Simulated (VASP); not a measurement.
# BiO4 (I4/mmm) in VASP: notebook

Runs on BiO4. Level: PBE. Tasks: relaxation of cell and atoms, single point.

All numbers are computed with VASP 6.6.1; they aren't measurements. Logs are shortened: lines on timing, memory, paths and dates and some standing lists are left out, and cuts for length are marked.

## 1. The cell of the first run

It takes space group I4/mmm (No. 139, tetragonal). Conventional cell: a = 3.815 Å, b = 3.815 Å, c = 9.367 Å, α = 90.00°, β = 90.00°, γ = 90.00°. Within 3.9 Å of Bi (site symmetry 4/mmm) lie 18 O at 2.91 to 3.60 Å and 4 Bi at 3.81 Å. Within 3.1 Å of O (site symmetry -4m2) lie 8 O at 2.29 to 2.70 Å and 4 Bi at 3.02 Å. O (site symmetry 4mm) has 5 O at 2.16 to 2.29 Å and 4 Bi at 2.91 Å within 3.0 Å.

The cell was generated, and may not be a known phase.

## 2. Relaxation of cell and atoms, PBE

Contents of INCAR:

```
SYSTEM = BiO4
  ALGO = Normal
  EDIFF = 1E-6
  EDIFFG = -0.04
  ENCUT = 600
  GGA = PE
  IBRION = 2
  ISIF = 3
  ISMEAR = 0
  LASPH = .TRUE.
  LCHARG = .FALSE.
  LREAL = .FALSE.
  LWAVE = .FALSE.
  NELM = 60
  NSW = 90
  PREC = Accurate
  SIGMA = 0.1
```

Contents of KPOINTS:

```
k-points
0
G
  6 6 6
  0 0 0
```

Contents of POSCAR:

```
BiO4
1.0
   -1.9072902900      1.9072902900      4.6835989800
    1.9072902900     -1.9072902900      4.6835989800
    1.9072902900      1.9072902900     -4.6835989800
Bi O
1 4
Direct
    0.0000000000      0.0000000000      0.0000000000
    0.2500000000      0.7500000000      0.5000000000
    0.7500000000      0.2500000000      0.5000000000
    0.3847291800      0.3847291800      0.0000000000
    0.6152708200      0.6152708200      0.0000000000
```

Potentials or basis: VASP PAW PBE potentials, release 64 (Bi_d, O).

Launch:

```bash
$ cat potpaw_PBE.64/Bi_d/POTCAR potpaw_PBE.64/O/POTCAR > POTCAR
$ mpirun -np 1 vasp_std > vasp.out
```

OUTCAR:

```text
SYSTEM = BiO4
   EDIFF = 1E-6
   EDIFFG = -0.04
   ENCUT = 600
   GGA = PE
   IBRION = 2
   ISIF = 3
   ISMEAR = 0
   LASPH = .TRUE.
   LREAL = .FALSE.
   NELM = 60
   NSW = 90
   PREC = Accurate

 ion  position               nearest neighbor table
   1  0.000  0.000  0.000-   5 2.91   5 2.91   4 2.91   4 2.91   5 2.91   5 2.91   4 2.91   4 2.91

   2  0.250  0.750  0.500-
   3  0.750  0.250  0.500-
   4  0.385  0.385  0.000-   1 2.91   1 2.91   1 2.91   1 2.91
   5  0.615  0.615  0.000-   1 2.91   1 2.91   1 2.91   1 2.91

  LATTYP: Found a body centered tetragonal cell.
 ALAT       =     3.8145805800
 C/A-ratio  =     2.4556298559

  Lattice vectors:

 A1 = (  -1.9072902900,   1.9072902900,   4.6835989800)
 A2 = (   1.9072902900,  -1.9072902900,   4.6835989800)
 A3 = (   1.9072902900,   1.9072902900,  -4.6835989800)

Analysis of symmetry for initial positions (statically):
=====================================================================
 Subroutine PRICEL returns:
 Original cell was already a primitive cell.

 Routine SETGRP: Setting up the symmetry group for a
 body centered tetragonal supercell.

 Subroutine GETGRP returns: Found 16 space group operations
 (whereof 16 operations were pure point group operations)
 out of a pool of 16 trial point group operations.

The static configuration has the point symmetry D_4h.

Analysis of symmetry for dynamics (positions and initial velocities):
=====================================================================
 Subroutine PRICEL returns:
 Original cell was already a primitive cell.

 Routine SETGRP: Setting up the symmetry group for a
 body centered tetragonal supercell.

 Subroutine GETGRP returns: Found 16 space group operations
 (whereof 16 operations were pure point group operations)
 out of a pool of 16 trial point group operations.

The dynamic configuration has the point symmetry D_4h.

 Subroutine INISYM returns: Found 16 space group operations
 (whereof 16 operations are pure point group operations),
 and found     1 'primitive' translations

----------------------------------------------------------------------------------------

                                     Primitive cell

  volume of cell :      68.1512

  direct lattice vectors                    reciprocal lattice vectors
    -1.907290290  1.907290290  4.683598980     0.000000000  0.262152019  0.106755510
     1.907290290 -1.907290290  4.683598980     0.262152019  0.000000000  0.106755510
     1.907290290  1.907290290 -4.683598980     0.262152019  0.262152019  0.000000000

  length of vectors
     5.404776767  5.404776767  5.404776767     0.283055507  0.283055507  0.370738940

  position of ions in fractional coordinates (direct lattice)
     0.000000000  0.000000000  0.000000000
     0.250000000  0.750000000  0.500000000
     0.750000000  0.250000000  0.500000000
     0.384729180  0.384729180  0.000000000
     0.615270820  0.615270820  0.000000000

  ion indices of the primitive-cell ions
   primitive index   ion index
                 1           1
                 2           2
                 3           3
                 4           4
                 5           5

----------------------------------------------------------------------------------------

 KPOINTS: k-points

Automatic generation of k-mesh.
 Grid dimensions read from file:
 generate k-points for:    6    6    6

 Generating k-lattice:

  Cartesian coordinates                     Fractional coordinates (reciprocal lattice)
     0.000000000  0.043692003  0.017792585     0.166666667  0.000000000  0.000000000
     0.043692003  0.000000000  0.017792585     0.000000000  0.166666667  0.000000000
     0.043692003  0.043692003  0.000000000     0.000000000  0.000000000  0.166666667

  Length of vectors
     0.047175918  0.047175918  0.061789823

  Shift w.r.t. Gamma in fractional coordinates (k-lattice)
     0.000000000  0.000000000  0.000000000

 Subroutine IBZKPT returns following result:
 ===========================================

 Found     30 irreducible k-points:

 Following reciprocal coordinates:
            Coordinates               Weight
  0.000000  0.000000  0.000000      1.000000
  0.166667  0.000000  0.000000      8.000000
  0.333333 -0.000000  0.000000      8.000000
  0.500000 -0.000000  0.000000      4.000000
  0.166667  0.166667  0.000000      8.000000
  0.333333  0.166667 -0.000000     16.000000
[... 16 lines left out ...]
 -0.333333 -0.333333  0.166667      8.000000
 -0.166667 -0.333333  0.166667      8.000000
 [... further k-points ...]
   k-points           NKPTS =     30   k-points in BZ     NKDIM =     30   number of bands    NBANDS=     23
   number of dos      NEDOS =    301   number of ions     NIONS =      5
   total plane-waves  NPLWV = 110592
   dimension x,y,z NGX =    48 NGY =   48 NGZ =   48
   dimension x,y,z NGXF=    96 NGYF=   96 NGZF=   96
   ions per type =               1   4
[... 23 lines left out ...]
   NELECT =      39.0000    total number of electrons
   NUPDOWN=      -1.0000    fix difference up-down
   EMIN   =  10.00;   EMAX   =-10.00  energy-range for DOS
   EFERMI =   0.00;   METHOD = LEGACY
   ISMEAR =     0;   SIGMA  =   0.10  broadening in eV -4-tet -1-fermi 0-gaus
   EFERMI_NEDOS =   21; number of points for ismear=-14 and -15
   IALGO  =     38    algorithm
   IMIX   =      4    mixing-type and parameters
     AMIX     =   0.40;   BMIX     =  1.00
     AMIX_MAG =   1.60;   BMIX_MAG =  1.00
  volume/ion in A,a.u.               =      13.63        91.98
  Fermi-wavevector in a.u.,A,eV,Ry     =   1.359164  2.568448 25.134415  1.847327
  Thomas-Fermi vector in A             =   2.485936
   LORBIT       =      0    0 simple, 1 ext, 2 COOP (PROOUT), +10 PAW based schemes
   GGA     = PE    functional components
   LHFCALC =     F    Hartree Fock is set to
   AEXX    =    0.0000 exact exchange contribution
   IVDW    =     0    specifies the selected vdW correction
   LEPSILON=     F    determine dielectric tensor
   LRPA    =     F    only Hartree local field effects (RPA)
 conjugate gradient relaxation of ions
 non-spin polarized calculation
 Gauss-broadening in eV      SIGMA  =   0.10
  energy-cutoff  :      600.00
  volume of cell :       68.15
 maximum number of plane-waves:      2299
 NGX is ok and might be reduce to    48

--------------------------------------- Ionic step        1  -------------------------------------------

 number of electron      38.9999998 magnetization

 Free energy of the ion-electron system (eV)
  ---------------------------------------------------
  ext. energy  EPLUGINS =         0.00000000
  ---------------------------------------------------
  free energy    TOTEN  =       -17.72821255 eV

  energy without entropy =      -17.69385975  energy(sigma->0) =      -17.71103615

------------------------ aborting loop because EDIFF is reached ----------------------------------------

  FORCE on cell =-STRESS in cart. coord.  units (eV):
  Direction    XX          YY          ZZ          XY          YZ          ZX
  --------------------------------------------------------------------------------------
  -------------------------------------------------------------------------------------
  Total       -3.8192761     -3.8192761    -10.7601001      0.0000000     -0.0000000      0.0000000
  in kB      -89.7880100    -89.7880100   -252.9610192      0.0000000     -0.0000000      0.0000000
  external PRESSURE =    -144.1790131 kB  Pullay stress =       0.0000000 kB
[... 98 lines left out ...]
  FREE ENERGIE OF THE ION-ELECTRON SYSTEM (eV)
  ---------------------------------------------------
  free  energy   TOTEN  =       -19.4434561210 eV

  energy  without entropy=      -19.4192209844  energy(sigma->0) =      -19.43133855

 E-fermi :  10.8064     XC(G=0): -12.9720

 val. band max:       10.7854407107   @ k =  -0.1667   0.3333   0.1667
 cond. band min:      10.8577163293   @ k =  -0.3333  -0.3333   0.3333
 fundamental gap:      0.0722756186
 Fermi energy:        10.8063940527

 k-point     1 :       0.0000    0.0000    0.0000
  band No.  band energies     occupation
      1     -24.9418      2.00000
      2     -13.1302      2.00000
      3     -13.0568      2.00000
      4     -12.8492      2.00000
      5     -12.8287      2.00000
      6     -12.8287      2.00000
[... 613 lines left out ...]
     22      14.7987      0.00000
     23      15.8203      0.00000

 [... further k-points ...]

[... ionic steps 4 to 30 ...]

--------------------------------------- Ionic step       31  -------------------------------------------

 number of electron      39.0000001 magnetization

------------------------ aborting loop because EDIFF is reached ----------------------------------------
[... 73 lines left out ...]
--------------------------------------- Ionic step       33  -------------------------------------------

 number of electron      39.0000001 magnetization

 Free energy of the ion-electron system (eV)
  ---------------------------------------------------
  ext. energy  EPLUGINS =         0.00000000
  ---------------------------------------------------
  free energy    TOTEN  =       -23.16050649 eV

  energy without entropy =      -23.15199206  energy(sigma->0) =      -23.15624927

 E-fermi :   5.7752     XC(G=0): -11.2828

 val. band max:        5.7693576621   @ k =  -0.1667   0.1667   0.1667
 cond. band min:       5.8548530340   @ k =  -0.3333   0.1667  -0.0000
 fundamental gap:      0.0854953719
 Fermi energy:         5.7751644715

 k-point     1 :       0.0000    0.0000    0.0000
  band No.  band energies     occupation
      1     -21.3126      2.00000
      2     -17.3656      2.00000
      3     -17.3275      2.00000
      4     -17.3123      2.00000
      5     -17.3123      2.00000
      6     -17.3044      2.00000
[... 613 lines left out ...]
     22       9.6108      0.00000
     23       9.7838      0.00000

 [... further k-points ...]

------------------------ aborting loop because EDIFF is reached ----------------------------------------

  FORCE on cell =-STRESS in cart. coord.  units (eV):
  Direction    XX          YY          ZZ          XY          YZ          ZX
  --------------------------------------------------------------------------------------
  -------------------------------------------------------------------------------------
  Total       -0.1008404     -0.1008404      0.0285569      0.0000000      0.0000000      0.0000000
  in kB       -2.7633148     -2.7633148      0.7825418      0.0000000      0.0000000      0.0000000
  external PRESSURE =      -1.5813626 kB  Pullay stress =       0.0000000 kB
[... 20 lines left out ...]
  FREE ENERGIE OF THE ION-ELECTRON SYSTEM (eV)
  ---------------------------------------------------
  free  energy   TOTEN  =       -23.1605064868 eV

  energy  without entropy=      -23.1519920619  energy(sigma->0) =      -23.15624927

 reached required accuracy - stopping structural energy minimisation
```

Run time: 21 min. Hardware: 1 thread of Intel Xeon 6975P-C (Granite Rapids), shared host; peak memory 0.39 GiB.

Results:

* Free energy: -23.1605 eV
* Relaxed volume: 11.69 Å³/atom
* Relaxed cell: a = 4.377 Å, b = 4.377 Å, c = 4.377 Å, α = 120.91°, β = 120.91°, γ = 88.43°
* Space group after relaxing (to 0.1 Å): I4/mmm (No. 139)
* Pressure after relaxing: -0.2 GPa
* Largest force after relaxing: 0.029 eV/Å
* Band gap on the k mesh: zero (an odd number of electrons rules out a gap without spin polarisation)

Forces in eV/Å, atoms in the order of the input:
```
Bi   0.000  0.000  0.000
O    0.000  0.000  0.000
O    0.000  0.000  0.000
O    0.000  0.000  0.029
O    0.000  0.000 -0.029
```

Stress tensor (GPa, compression positive):
```
-0.28  0.00  0.00
 0.00 -0.28  0.00
 0.00  0.00  0.08
```

Final structure:
```cif
data_structure
_symmetry_space_group_name_H-M 'P 1'
_symmetry_Int_Tables_number 1
_cell_length_a 4.3773
_cell_length_b 4.3773
_cell_length_c 4.3773
_cell_angle_alpha 120.909
_cell_angle_beta 120.909
_cell_angle_gamma 88.433
_cell_volume 58.47
loop_
_atom_site_label
_atom_site_type_symbol
_atom_site_fract_x
_atom_site_fract_y
_atom_site_fract_z
_atom_site_occupancy
Bi1 Bi 0.00000 0.00000 0.00000 1
O1 O 0.25000 0.75000 0.50000 1
O2 O 0.75000 0.25000 0.50000 1
O3 O 0.40181 0.40181 0.00000 1
O4 O 0.59819 0.59819 0.00000 1
```

Caveat: a cell axis changed by over 15 % at a fixed basis, so the end point is rough; spin-orbit coupling is left out, which moves the levels of the heavy elements; an odd number of electrons without spin polarisation forces a metal; a magnetic or distorted state may lie lower.

## 3. Single point, PBE

This run uses another cell than the first one, of 11.72 Å³/atom.

Contents of INCAR:

```
SYSTEM = BiO4
PREC = Accurate
ENCUT = 520
EDIFF = 1E-6
ISMEAR = 0
SIGMA = 0.1
LREAL = .False.
LASPH = .True.
NELM = 80
ALGO = Normal
ISIF = 2
LWAVE = .False.
LCHARG = .False.
GGA = PE
NBANDS = 28
```

Contents of KPOINTS:

```
Automatic mesh
0
Gamma
  12 12 12
  0 0 0
```

Contents of POSCAR:

```
BiO4
1.0
   -2.1622034817      2.1622034817      3.1329121961
    2.1622034817     -2.1622034817      3.1329121961
    2.1622034817      2.1622034817     -3.1329121961
Bi O
1 4
Direct
    0.0000000000      0.0000000000      0.0000000000
    0.2500000000      0.7500000000      0.5000000000
    0.7500000000      0.2500000000      0.5000000000
    0.4032061090      0.4032061090      0.0000000000
    0.5967938910      0.5967938910      0.0000000000
```

Potentials or basis: VASP PAW PBE potentials, release 64 (Bi_d, O).

Launch:

```bash
$ cat potpaw_PBE.64/Bi_d/POTCAR potpaw_PBE.64/O/POTCAR > POTCAR
$ mpirun -np 1 vasp_std > vasp.out
```

Run time: 2.4 min. Hardware: 1 thread of Intel Xeon 6975P-C (Granite Rapids), shared host; peak memory 0.35 GiB.

It converged, with:

* Free energy: -23.1303 eV
* Pressure: 1.1 GPa
* Largest force: 1.229 eV/Å
* Band gap on the k mesh: zero (an odd number of electrons rules out a gap without spin polarisation)

Forces in eV/Å, atoms in the order of the input:
```
Bi   0.000  0.000  0.000
O    0.000  0.000  0.000
O    0.000  0.000  0.000
O    0.000  0.000 -1.229
O    0.000  0.000  1.229
```

Stress tensor (GPa, compression positive):
```
-0.08  0.00  0.00
 0.00 -0.08  0.00
 0.00  0.00  3.52
```

Levels at points of the mesh, in eV from the Fermi level:
| k point | band 15 | band 16 | band 17 | band 18 | band 19 | band 20 | band 21 | band 22 | band 23 | band 24 |
| --- | --- | --- | --- | --- | --- | --- | --- | --- | --- | --- |
| (0.00, 0.00, 0.00) | -3.76 | -2.39 | -2.00 | -1.61 | -1.61 | 1.03 | 1.03 | 3.37 | 3.41 | 3.41 |
| (0.50, 0.00, 0.00) | -3.14 | -1.98 | -1.51 | -1.25 | -0.48 | -0.42 | 0.27 | 3.73 | 3.87 | 4.79 |
| (0.50, 0.50, 0.00) | -3.04 | -1.94 | -0.99 | -0.88 | -0.80 | -0.78 | 0.28 | 2.36 | 4.28 | 4.76 |
| (0.50, 0.50, 0.50) | -2.54 | -2.11 | -2.11 | -0.95 | -0.64 | 0.60 | 0.60 | 2.40 | 4.81 | 4.81 |

Caveat: the standard files for N, O and F lose accuracy on very short bonds; spin-orbit coupling is left out, which moves the levels of the heavy elements; an odd number of electrons without spin polarisation forces a metal; a magnetic or distorted state may lie lower.

## 4. Single point, PBE

Contents of INCAR:

```
SYSTEM = BiO4
PREC = Accurate ; ENCUT = 520
EDIFF = 1E-6 ; ISMEAR = 0
SIGMA = 0.2 ; LREAL = .False.
LASPH = .True. ; NELM = 100
ALGO = Normal ; ISIF = 2
LWAVE = .False. ; LCHARG = .False.
GGA = PE ; NBANDS = 50
```

Contents of KPOINTS:

```
regular mesh
0
Gamma
  6 6 6
  0 0 0
```

Contents of POSCAR:

```
BiO4
1.0
    4.3244069635      0.0000000000      0.0000000000
    2.1622034817     -2.1622034817      3.1329121961
    2.1622034817     -6.4866104452     -3.1329121961
Bi O
2 8
Direct
    1.0000000000      0.0000000000      1.0000000000
    0.5000000000      0.5000000000      0.5000000000
    0.3750000000      0.3750000000      0.8750000000
    0.8750000000      0.8750000000      0.3750000000
    0.1250000000      0.1250000000      0.6250000000
    0.6250000000      0.6250000000      0.1250000000
    0.7983969455      0.6048091634      0.7983969455
    0.2983969455      0.1048091634      0.2983969455
    0.7016030545      0.8951908366      0.7016030545
    0.2016030545      0.3951908366      0.2016030545
```

Launch:

```bash
$ cat potpaw_PBE.64/Bi_d/POTCAR potpaw_PBE.64/O/POTCAR > POTCAR
$ mpirun -np 1 vasp_std > vasp.out
```

It took 3.6 min on 1 thread of Intel Xeon 6975P-C (Granite Rapids), shared host; peak memory 0.43 GiB.

The run converged. Its results:

```
Free energy            : -46.3021 eV
Pressure               : 1.2 GPa
Largest force          : 1.224 eV/Å
Band gap on the k mesh : zero (bands 39 and 40 overlap by 0.94 eV)
```

Forces in eV/Å, atoms in the order of the input:
```
Bi   0.000  0.000  0.000
Bi   0.000  0.000  0.000
O    0.000 -0.001  0.006
O    0.000 -0.001  0.006
O    0.000  0.001 -0.006
O    0.000  0.001 -0.006
O    0.000  0.002 -1.224
O    0.000  0.002 -1.224
O    0.000 -0.002  1.224
O    0.000 -0.002  1.224
```

Stress tensor (GPa, compression positive):
```
-0.43  0.00  0.00
 0.00  0.28 -0.01
 0.00 -0.01  3.67
```

Levels at points of the mesh, in eV from the Fermi level:
| k point | band 36 | band 37 | band 38 | band 39 | band 40 | band 41 | band 42 | band 43 |
| --- | --- | --- | --- | --- | --- | --- | --- | --- |
| (0.00, 0.00, 0.00) | -1.55 | -1.30 | -0.52 | -0.45 | 0.23 | 0.99 | 1.00 | 3.33 |
| (0.50, 0.00, 0.00) | -1.30 | -0.78 | -0.78 | -0.39 | -0.39 | 0.42 | 0.42 | 3.01 |
| (0.00, 0.50, 0.00) | -1.52 | -0.89 | -0.89 | 0.29 | 0.29 | 0.44 | 0.44 | 3.70 |
| (0.50, 0.50, 0.00) | -0.93 | -0.85 | -0.82 | -0.53 | -0.46 | 0.24 | 0.24 | 2.32 |
| (0.00, 0.00, 0.50) | -1.58 | -0.84 | -0.84 | 0.47 | 0.47 | 0.66 | 0.66 | 3.17 |
| (0.00, 0.50, 0.50) | -0.99 | -0.68 | -0.52 | -0.45 | 0.23 | 0.55 | 0.56 | 2.36 |

Caveat: the standard files for N, O and F lose accuracy on very short bonds; spin-orbit coupling is left out, which moves the levels of the heavy elements; forces of over 1 eV/Å act on the atoms, so gaps and moduli don't describe the material at rest.

## 5. The runs side by side

| task | cell | k mesh | cutoff (eV) | smearing | gap on the mesh (eV) | pressure (GPa) | largest force (eV/Å) |
| --- | --- | --- | --- | --- | --- | --- | --- |
| relaxation of cell and atoms | relaxed from a = 5.405 Å, angles 138.7, 138.7, 59.9°, 5 atoms, atomic positions A | 6 × 6 × 6 | 600 | gaussian 0.1 eV | none | -0.2 | 0.03 |
| single point | a = 4.378 Å, angles 120.8, 120.8, 88.6°, 5 atoms, atomic positions B | 12 × 12 × 12 | 520 | gaussian 0.1 eV | none | 1.1 | 1.23 |
| single point | a = 4.324, b = 4.378, c = 7.521 Å, angles 74.3, 73.3, 60.4°, 10 atoms, atomic positions C | 6 × 6 × 6 | 520 | gaussian 0.2 eV | none | 1.2 | 1.22 |

Alike in all rows: level PBE; potentials or basis VASP PAW PBE potentials, release 64 (Bi_d, O); no spin polarisation.

Caveats: spin-orbit coupling is left out, which moves the levels of the heavy elements; an odd number of electrons without spin polarisation forces a metal (at least some runs); a magnetic or distorted state may lie lower (at least some runs); the standard files for N, O and F lose accuracy on very short bonds (at least some runs); a cell axis changed by over 15 % at a fixed basis, so the end point is rough (at least some runs); forces of over 1 eV/Å act on the atoms, so gaps and moduli don't describe the material at rest (at least some runs).

Total energies depend on the potentials used, so only differences within one code and one set of settings carry meaning.

The gap in the log of VASP goes by the Fermi energy; the results here count the filled bands.